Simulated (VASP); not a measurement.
Wanted: the native input for a VASP 6.6.1 run.

| Property | Result |
| --- | --- |
| Task | single point |
| Functional | PBE |
| Potentials or basis | VASP PAW PBE potentials, release 64 (In_d, Ga_d, N) |
| Cutoff | 520 eV |
| k mesh | 6 × 6 × 6 |
| Occupations | gaussian, width 0.1 eV |
| Spin | no spin polarisation |
| Dipole correction | no |
| Further INCAR settings | ALGO = Normal; EDIFF = 1e-06; NBANDS = 46 |

The structure of InGaN2 lies in POSCAR:

```
InGaN2
1.0
   -2.4089911000      2.4089911000      4.7385441000
    2.4089911000     -2.4089911000      4.7385441000
    2.4089911000      2.4089911000     -4.7385441000
In Ga N
2 2 4
Direct
    0.5000000000      0.5000000000      0.0000000000
    0.2500000000      0.7500000000      0.5000000000
    0.0000000000      0.0000000000      0.0000000000
    0.7500000000      0.2500000000      0.5000000000
    0.8750000000      0.3394340000      0.9644340000
    0.3750000000      0.9105660000      0.0355660000
    0.6605660000      0.6250000000      0.5355660000
    0.0894340000      0.1250000000      0.4644340000
```

These files were run (other wordings do the same):

INCAR

```
ALGO = Normal ; EDIFF = 1E-6
ENCUT = 520 ; GGA = PE
ISIF = 2 ; ISMEAR = 0
LASPH = True ; LCHARG = False
LREAL = False ; LWAVE = False
NBANDS = 46 ; NELM = 60
PREC = Accurate ; SIGMA = 0.1
```

KPOINTS

```
k-points
0
Gamma
  6 6 6
```

Potentials or basis: VASP PAW PBE potentials, release 64 (In_d, Ga_d, N).

Launch:

```sh
$ cat potpaw_PBE.64/In_d/POTCAR potpaw_PBE.64/Ga_d/POTCAR potpaw_PBE.64/N/POTCAR > POTCAR
$ mpirun -np 1 vasp_std > vasp.out
```

Results of the run:

The pressure is 0.2 GPa. The largest force is 0.008 eV/Å. The band gap on the k mesh is 0.32 eV, direct.

Caveat: spin-orbit coupling is left out, which moves the levels of the heavy elements.

Run time: 2.5 min on 1 thread of Intel(R) Xeon(R) 6975P-C (Granite Rapids), with other jobs on the host, peak memory 0.38 GiB.
